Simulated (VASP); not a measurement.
# MgSi10N16 (a cell with a defect) in VASP: notebook, part 2 of 2

VASP 6.6.1. Earlier steps stand in the parts before.

## Step 4: Single point, r2SCANh

POSCAR reads:

```
MgSi10N16
1.0
    7.6633883300      0.0000000000      0.0000000000
   -3.8316941700      6.6366889800      0.0000000000
    0.0000000000      0.0000000000      5.8522780000
Si Mg N
10 1 16
Direct
    0.1995313400      0.8255942300      0.3723748900
    0.8032339500      0.5689615300      0.1272187200
    0.1822635200      0.4190746100      0.3715570000
    0.5692115700      0.7265813800      0.3759848200
    0.7629632500      0.1601904300      0.1260583600
    0.2093611700      0.8365985000      0.8861087900
    0.8193769700      0.5816909200      0.6304819200
    0.1908844900      0.4140618400      0.8699899500
    0.5714795900      0.7243310200      0.8726282500
    0.7777547800      0.1555200600      0.6280598200
    0.4348215400      0.2158336400      0.5125860300
    0.3171154400      0.6817526600      0.3754937500
    0.6665859000      0.3165146500      0.1392197100
    0.9465612800      0.6459423900      0.3747928100
    0.2528304900      0.9555124500      0.1335167900
    0.6838221800      0.7132181000      0.1252801300
    0.4089891100      0.4311326000      0.3856649700
    0.0419084800      0.3130033500      0.1210509900
    0.6934885200      0.0159026200      0.3768136500
    0.3201969700      0.6794061700      0.8768315300
    0.7042943300      0.3283711600      0.6321790800
    0.9515331600      0.6518217700      0.8827569800
    0.2457796000      0.9444027000      0.6261259100
    0.7000413100      0.7270930600      0.6235468300
    0.4152278200      0.4163395800      0.8422505100
    0.0462286300      0.3010894100      0.6214900400
    0.6980486200      0.0159572400      0.8775465100
```

INCAR.step1 reads:

```
  PREC = Accurate
  ENCUT = 580
  EDIFF = 1E-5
  ISMEAR = -1
  SIGMA = 0.01
  LREAL = False
  LASPH = True
  NELM = 120
  ALGO = Normal
  ISIF = 2
  LWAVE = True
  LCHARG = False
  NBANDS = 80
  GGA = PE
  NELECT = 126.0
  GGA_COMPAT = False
```

INCAR.step2 reads:

```
  PREC = Accurate
  ENCUT = 580
  EDIFF = 1E-6
  ISMEAR = -1
  SIGMA = 0.01
  LREAL = False
  LASPH = True
  NELM = 120
  ALGO = Normal
  ISIF = 2
  LWAVE = False
  LCHARG = False
  METAGGA = R2SCAN
  LHFCALC = True
  AEXX = 0.1
  LMIXTAU = True
  PRECFOCK = Fast
  NBANDS = 80
  ISTART = 1
  NELECT = 126.0
  GGA_COMPAT = False
```

KPOINTS reads:

```
regular mesh
0
Gamma
  1 1 1
```

Potentials or basis: VASP PAW PBE potentials, release 64 (Si, Mg, N).

The run is started by

```bash
> cat potpaw_PBE.64/Si/POTCAR potpaw_PBE.64/Mg/POTCAR potpaw_PBE.64/N/POTCAR > POTCAR
> cp INCAR.step1 INCAR
> mpirun -np 1 vasp_gam > vasp.out
> cp INCAR.step2 INCAR
> mpirun -np 1 vasp_gam > vasp.out
```

OUTCAR:

```text
PREC = Accurate
   ENCUT = 580
   EDIFF = 1E-6
   ISMEAR = -1
   LREAL = False
   LASPH = True
   NELM = 120
   ISIF = 2
   METAGGA = R2SCAN
   LHFCALC = True
   AEXX = 0.1
   PRECFOCK = Fast
   ISTART = 1
   NELECT = 126.0

 ion  position               nearest neighbor table
   1  0.200  0.826  0.372-  15 1.64  23 1.68  14 1.73  12 1.74  11 2.73   6 2.85   7 2.97   6 3.01
                             2 3.03   3 3.05
   2  0.803  0.569  0.127-  13 1.68  14 1.73  22 1.74  16 1.75   7 2.91   7 2.95   9 2.98   5 2.99
                             4 2.99   1 3.03   6 3.08
   3  0.182  0.419  0.372-  17 1.70  12 1.74  18 1.76  26 1.76   4 2.71   8 2.92   8 2.94   1 3.05
                            10 3.11  11 3.14
   4  0.569  0.727  0.376-  16 1.74  24 1.76  12 1.79  19 1.93  17 1.96   3 2.71   9 2.91   9 2.95
                             2 2.99   7 3.04
   5  0.763  0.160  0.126-  13 1.69  27 1.74  19 1.75  18 1.85  10 2.92  10 2.94   2 2.99
   6  0.209  0.837  0.886-  15 1.65  23 1.69  22 1.76  20 1.79   1 2.85   1 3.01   7 3.02   2 3.08
                            11 3.34
   7  0.819  0.582  0.630-  21 1.68  22 1.72  14 1.72  24 1.76   2 2.91   2 2.95  11 2.96   1 2.97
                             9 2.98   6 3.02   4 3.04  10 3.12
   8  0.191  0.414  0.870-  25 1.72  20 1.76  26 1.77  18 1.78   9 2.69   3 2.92   3 2.94  10 3.11

   9  0.571  0.724  0.873-  16 1.73  24 1.75  20 1.78  27 1.94  25 2.05   8 2.69   4 2.91   4 2.95
                             7 2.98   2 2.98
  10  0.778  0.156  0.628-  21 1.68  27 1.73  19 1.74  26 1.78   5 2.92   5 2.94  11 2.97   8 3.11
                             3 3.11   7 3.12
  11  0.435  0.216  0.513-  17 1.91  21 1.93  23 1.96  25 2.52  13 2.67   1 2.73   7 2.96  10 2.97
                             3 3.14   6 3.34
  12  0.317  0.682  0.375-   1 1.74   3 1.74   4 1.79
  13  0.667  0.317  0.139-   2 1.68   5 1.69  11 2.67
  14  0.947  0.646  0.375-   7 1.72   1 1.73   2 1.73
  15  0.253  0.956  0.134-   1 1.64   6 1.65
  16  0.684  0.713  0.125-   9 1.73   4 1.74   2 1.75
  17  0.409  0.431  0.386-   3 1.70  11 1.91   4 1.96
  18  0.042  0.313  0.121-   3 1.76   8 1.78   5 1.85
  19  0.693  0.016  0.377-  10 1.74   5 1.75   4 1.93
  20  0.320  0.679  0.877-   8 1.76   9 1.78   6 1.79
  21  0.704  0.328  0.632-  10 1.68   7 1.68  11 1.93
  22  0.952  0.652  0.883-   7 1.72   2 1.74   6 1.76
  23  0.246  0.944  0.626-   1 1.68   6 1.69  11 1.96
  24  0.700  0.727  0.624-   9 1.75   7 1.76   4 1.76
  25  0.415  0.416  0.842-   8 1.72   9 2.05  11 2.52
  26  0.046  0.301  0.621-   3 1.76   8 1.77  10 1.78
  27  0.698  0.016  0.878-  10 1.73   5 1.74   9 1.94

  LATTYP: Found a hexagonal cell.
 ALAT       =     7.6633883300
 C/A-ratio  =     0.7636671597

  Lattice vectors:

 A1 = (   7.6633883300,   0.0000000000,   0.0000000000)
 A2 = (  -3.8316941700,   6.6366889800,   0.0000000000)
 A3 = (   0.0000000000,   0.0000000000,   5.8522780000)

Analysis of symmetry for initial positions (statically):
=====================================================================
 Subroutine PRICEL returns:
 Original cell was already a primitive cell.

 Routine SETGRP: Setting up the symmetry group for a
 hexagonal supercell.

 Subroutine GETGRP returns: Found  1 space group operations
 (whereof  1 operations were pure point group operations)
 out of a pool of 24 trial point group operations.

The static configuration has the point symmetry C_1 .

Analysis of symmetry for dynamics (positions and initial velocities):
=====================================================================
 Subroutine PRICEL returns:
 Original cell was already a primitive cell.

 Routine SETGRP: Setting up the symmetry group for a
 hexagonal supercell.
[... 123 lines left out ...]
   ISTART =      1    job   : 0-new  1-cont  2-samecut
   ICHARG =      0    charge: 1-file 2-atom 10-const
   ISPIN  =      1    spin polarized calculation?
   LNONCOLLINEAR =      F non collinear calculations
   LSORBIT =      F    spin-orbit coupling
   LASPH  =      T    aspherical Exc in radial PAW
   ENCUT  =  580.0 eV  42.63 Ry    6.53 a.u.  15.05 15.05 11.49*2*pi/ulx,y,z
   NELM   =    120;   NELMIN=  2; NELMDL=  0     # of ELM steps
   EDIFF  = 0.1E-05   stopping-criterion for ELM
   LREAL  =      F    real-space projection
   EDIFFG = 0.1E-04   stopping-criterion for IOM
   NSW    =      0    number of steps for IOM
   IBRION =     -1    ionic relax: 0-MD 1-quasi-New 2-CG
   NFREE  =      0    steps in history (QN), initial steepest desc. (CG)
   ISIF   =      2    stress and relaxation
   ISYM   =      3    0-nonsym 1-usesym 2-fastsym
   POTIM  = 0.5000    time-step for ionic-motion
   TEBEG  =    0.0;   TEEND  =   0.0 temperature during run
   PSTRESS=    0.0 pullay stress
   NELECT =     126.0000    total number of electrons
   NUPDOWN=      -1.0000    fix difference up-down
   EMIN   =  10.00;   EMAX   =-10.00  energy-range for DOS
   EFERMI =   0.00;   METHOD = LEGACY
   ISMEAR =    -1;   SIGMA  =   0.01  broadening in eV -4-tet -1-fermi 0-gaus
   EFERMI_NEDOS =   21; number of points for ismear=-14 and -15
   IALGO  =     38    algorithm
   IMIX   =      1    mixing-type and parameters
     AMIX     =   0.40;   BMIX     =  1.00
     AMIX_MAG =   1.60;   BMIX_MAG =  1.00
  volume/ion in A,a.u.               =      11.02        74.39
  Fermi-wavevector in a.u.,A,eV,Ry     =   1.229228  2.322905 20.558438  1.511003
  Thomas-Fermi vector in A             =   2.364124
   LORBIT       =      0    0 simple, 1 ext, 2 COOP (PROOUT), +10 PAW based schemes
   METAGGA = R2SCAN    functional components
   LHFCALC =     T    Hartree Fock is set to
   PRECFOCK=fast      Normal, Fast or Accurate (Low or Medium for compatibility)
   ENCUT4O =  -1.0   cutoff for four orbital integrals eV
   NKREDX  =     1    reduce k-point grid by
   NKREDY  =     1    reduce k-point grid by
   NKREDZ  =     1    reduce k-point grid by
   AEXX    =    0.1000 exact exchange contribution
   HFSCREEN=    0.0000 screening length (either q_TF or 0.3 A-1)
   HFSCREENC=   0.0000 screening length for correlation (either q_TF or 0.3 A-1)
   ENCUTFOCK=  -1.0 apply spherical cutoff to Coloumb kernel
   IVDW    =     0    specifies the selected vdW correction
   LEPSILON=     F    determine dielectric tensor
   LRPA    =     F    only Hartree local field effects (RPA)
 non-spin polarized calculation
  energy-cutoff  :      580.00
  volume of cell :      297.64
 maximum number of plane-waves:      4704
  NGX = 32; NGY = 32; NGZ = 24

 number of electron     125.9999996 magnetization

 Free energy of the ion-electron system (eV)
  ---------------------------------------------------
  ext. energy  EPLUGINS =         0.00000000
  ---------------------------------------------------
  free energy    TOTEN  =      -249.25447291 eV

  energy without entropy =     -249.25447291  energy(sigma->0) =     -249.25447291

 E-fermi :   5.5924     XC(G=0): -10.1906

 val. band max:        5.2786964096   @ k =   0.0000   0.0000   0.0000
 cond. band min:       6.3662852363   @ k =   0.0000   0.0000   0.0000
 fundamental gap:      1.0875888267
 Fermi energy:         5.5923665453

 k-point     1 :       0.0000    0.0000    0.0000
  band No.  band energies     occupation
      1     -14.6094      2.00000
      2     -13.3070      2.00000
      3     -12.7673      2.00000
      4     -12.6684      2.00000
      5     -12.4421      2.00000
      6     -11.9469      2.00000
[... 67 lines left out ...]
     74      12.4359      0.00000
     75      12.7919      0.00000
 [bands above 75 left out]

------------------------ aborting loop because EDIFF is reached ----------------------------------------

  FORCE on cell =-STRESS in cart. coord.  units (eV):
  Direction    XX          YY          ZZ          XY          YZ          ZX
  --------------------------------------------------------------------------------------
  -------------------------------------------------------------------------------------
  Total       38.6317639     30.8954893     39.0013323     -1.9318826     -1.5247880      2.3267102
  in kB      207.9494968    166.3061895    209.9388329    -10.3990597     -8.2077252     12.5243626
  external PRESSURE =     194.7315064 kB  Pullay stress =       0.0000000 kB

 VOLUME and BASIS-vectors are now :
 -----------------------------------------------------------------------------
  energy-cutoff  :      580.00
  volume of cell :      297.64
      direct lattice vectors                 reciprocal lattice vectors
     7.663388330  0.000000000  0.000000000     0.130490582  0.075338772  0.000000000
    -3.831694170  6.636688980  0.000000000     0.000000000  0.150677545  0.000000000
     0.000000000  0.000000000  5.852278000     0.000000000  0.000000000  0.170873632

 POSITION                                       TOTAL-FORCE (eV/Angst)
 -----------------------------------------------------------------------------------
     -1.63434      5.47921      2.17924        -0.012013     -0.120443     -0.009244
      3.97541      3.77602      0.74452         0.117631     -0.121065      0.049043
     -0.20901      2.78127      2.17445         0.002002      0.161689      0.026089
      1.57805      4.82209      2.20037        -0.006430      0.162379     -0.020753
      5.23308      1.06313      0.73773        -0.261732      0.003608      0.008201
     -1.60117      5.55224      5.18575        -0.049008     -0.086489     -0.001883
[... 19 lines left out ...]
     -0.79941      1.99824      3.63713         0.029277      0.219178      0.003323
      5.28827      0.10590      5.13565         0.079708      0.157232     -0.030941
 -----------------------------------------------------------------------------------
    total drift:                                0.000163      0.000122     -0.003699

  FREE ENERGIE OF THE ION-ELECTRON SYSTEM (eV)
  ---------------------------------------------------
  free  energy   TOTEN  =      -249.2544729146 eV

  energy  without entropy=     -249.2544729146  energy(sigma->0) =     -249.25447291
```

Run time: 3.4 min. Hardware: 1 thread of Intel Xeon 6975P-C (Granite Rapids), shared host; peak memory 0.51 GiB.

What came out:

```yaml
Free_energy: -249.2545 eV
Largest_force: 0.473 eV/Å
```

Forces in eV/Å, atoms in the order of the input:
```
Si  -0.012 -0.120 -0.009
Si   0.118 -0.121  0.049
Si   0.002  0.162  0.026
Si  -0.006  0.162 -0.021
Si  -0.262  0.004  0.008
Si  -0.049 -0.086 -0.002
Si   0.189 -0.187 -0.017
Si  -0.191  0.138 -0.015
Si   0.021  0.323  0.028
Si  -0.245  0.138  0.016
Mg   0.150 -0.009 -0.008
N    0.054 -0.245  0.000
N    0.389  0.268 -0.033
N   -0.027  0.135  0.020
N    0.069 -0.406  0.037
N   -0.178 -0.282 -0.057
N   -0.249 -0.039  0.156
N    0.129  0.185  0.017
N    0.100  0.155  0.013
N    0.172 -0.262 -0.013
N    0.154  0.133 -0.071
N   -0.078  0.051 -0.036
N    0.122 -0.163 -0.068
N   -0.201 -0.332  0.058
N   -0.277  0.023 -0.051
N    0.029  0.219  0.003
N    0.080  0.157 -0.031
```

Caveat: the k points lie up to 1.07 Å⁻¹ apart; the cell carries a net charge on a neutralising background, which shifts energy and pressure; the cell is charged against a uniform background, so pressure and absolute levels hang on convention; the PAW data sets were made with another functional, which shifts forces and pressure a little.
